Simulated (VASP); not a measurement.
Here is a VASP 6.6.1 calculation.

The input INCAR:

```
SYSTEM = GaSi15HC16
PREC = Accurate ; ENCUT = 520
EDIFF = 1E-6 ; ISMEAR = -1
SIGMA = 0.01 ; LREAL = Auto
LASPH = .True. ; NELM = 120
ALGO = Normal ; ISIF = 2
LWAVE = .False. ; LCHARG = .False.
GGA = PE ; NBANDS = 91
GGA_COMPAT = .False.
```

The input KPOINTS:

```
Automatic mesh
0
Gamma
  2 2 2
  0.5 0.5 0.5
```

File POSCAR:

```
GaSi15HC16
1.0
    6.1879230237      0.0000000581      0.0000000000
   -3.0939615622      5.3588985062      0.0000000000
    0.0000000000      0.0000000000     10.1287833661
Si Ga C H
15 1 16 1
Direct
    0.3380769953      0.1681741908      0.9383680430
    0.0062251365      0.0049805744      0.6952216430
    0.0016000282      0.0020839556      0.1857703724
    0.3373484419      0.6675542904      0.9379055935
    0.1742825926      0.8319322022      0.4350455886
    0.0044209039      0.5038832071      0.6879544334
    0.0011852664      0.4998453428      0.1866635362
    0.8378937676      0.1688038863      0.9384275619
    0.6711245842      0.3396789922      0.4376399503
    0.5043615134      0.0011183755      0.6884117072
    0.5015658031      0.0033230004      0.1867848318
    0.8373502173      0.6670839104      0.9382416944
    0.6551870394      0.8342160948      0.4331200510
    0.5061638043      0.5036099667      0.6890970298
    0.4985081721      0.4988319288      0.1860344333
    0.1688663033      0.3344093683      0.4369923227
    0.3410484641      0.1691026499      0.7510497957
    0.1649567743      0.3327789389      0.2416256068
   -0.0134397028     -0.0263328210      0.5065570978
    0.0025386406      0.0002546243     -0.0004374801
    0.3384859846      0.6678549955      0.7506529158
    0.1673709941      0.8356910967      0.2492771633
   -0.0027138223      0.5063737550      0.5038466598
    0.0033313223      0.5027576894      0.0004088562
    0.8385225304      0.1698042578      0.7509724019
    0.6673509790      0.3366135364      0.2501680497
    0.5032216362      0.0050388721      0.5014695185
    0.5035546025      0.0019014046      0.0006715599
    0.8391938327      0.6688943716      0.7535973742
    0.6657784006      0.8348501335      0.2482280575
    0.5168823066      0.5096686286      0.5045502178
    0.5044432967      0.5022073564     -0.0000613946
    0.8597869180      0.7644590847      0.5318848125
```

Potentials or basis: VASP PAW PBE potentials, release 64 (Si, Ga_d, C, H).

Launch:

```sh
$ cat potpaw_PBE.64/Si/POTCAR potpaw_PBE.64/Ga_d/POTCAR potpaw_PBE.64/C/POTCAR potpaw_PBE.64/H/POTCAR > POTCAR
$ mpirun -np 1 vasp_std > vasp.out
```

(1) What does it give for the pressure?

(2) Estimate the band gap on the k mesh.

## Answers

(1) 3.7 GPa.

(2) 2.67 eV.

Caveat: the k points lie up to 0.59 Å⁻¹ apart.

The PBE single point behind this (33 atoms in its input) needed 16 min of wall time on one MPI rank of virtual AMD Turin. The host was shared with other jobs.
